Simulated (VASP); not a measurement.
Here is a VASP 6.6.1 calculation.

File INCAR:

```
PREC     = Accurate       # precision mode
ENCUT    = 500            # plane-wave cutoff, eV
EDIFF    = 1E-6           # SCF threshold, eV
ISMEAR   = 0              # smearing method
SIGMA    = 0.01           # smearing width, eV
LREAL    = F              # projectors in reciprocal space
LASPH    = T              # aspherical terms in the spheres
NELM     = 120            # most SCF steps
ALGO     = Normal         # electronic algorithm
ISIF     = 2              # what is computed and relaxed
LWAVE    = F              # write WAVECAR
LCHARG   = F              # write CHGCAR
GGA      = PS             # functional
NBANDS   = 15             # bands
GGA_COMPAT= F
```

Contents of KPOINTS:

```
regular mesh
0
Gamma
  6 6 6
```

File POSCAR:

```
CsI
1.0
    4.5031916819      0.0000000000      0.0000000000
    0.0000000000      4.5031916819      0.0000000000
    0.0000000000      0.0000000000      4.5031916819
Cs I
1 1
Direct
    0.0022206472      0.0022206472      0.0022206472
    0.5000000000      0.5000000000      0.5000000000
```

Potentials or basis: VASP PAW PBE potentials, release 64 (Cs_sv, I).

Run with:

```console
$ cat potpaw_PBE.64/Cs_sv/POTCAR potpaw_PBE.64/I/POTCAR > POTCAR
$ mpirun -np 1 vasp_std > vasp.out
```

(1) Predict the band gap on the k mesh.

(2) Predict the largest force.

(3) What does it give for the pressure?

## Answers

(1) 3.84 eV (least direct gap 3.92 eV).

(2) 0.015 eV/Å.

(3) 0.1 GPa.

Caveat: the cell differs from its parent crystal (0.01, 0.01] A); the PAW data sets were made with another functional, which shifts forces and pressure a little; spin-orbit coupling is left out, which moves the levels of the heavy elements.

Run time: the PBEsol single point behind this (2 atoms in its input) took 33 s on one MPI rank of Intel Xeon Platinum 8259CL (Skylake/Cascade Lake). The host was shared with other jobs.
